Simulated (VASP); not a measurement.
TePdS, 6 atoms in the cell. The cell holds a slab with vacuum, 6 atoms: a = 3.561 Å, b = 3.561 Å, c = 23.636 Å, α = 90.00°, β = 90.00°, γ = 120.00°. 

```yaml
Program: VASP 6.6.1
Task: single point
Functional: PBE
Dispersion: D3(BJ)
Potentials_or_basis: VASP PAW PBE potentials, release 64 (Pd, S, Te)
Cutoff: 400 eV
k_mesh: 11 × 11 × 1
Occupations: gaussian, width 0.1 eV
Spin: no spin polarisation
Dipole_correction: yes
Further_INCAR_settings: ALGO = Normal; EDIFF = 1e-06; NBANDS = 31; NELMDL = -8
```

Potentials or basis: VASP PAW PBE potentials, release 64 (Pd, S, Te).

The run is started by

```sh
$ cat potpaw_PBE.64/Pd/POTCAR potpaw_PBE.64/S/POTCAR potpaw_PBE.64/Te/POTCAR > POTCAR
$ mpirun -np 1 vasp_std > vasp.out
```

Hardware: 1 thread of Intel Xeon 8259CL, on a shared host.

Task: How long does it take, and how much memory?

Result: Wall time 5.7 min on 1 thread of Intel Xeon 8259CL (shared host), peak memory 0.33 GiB. Counts: scf iterations 36, k points 16.
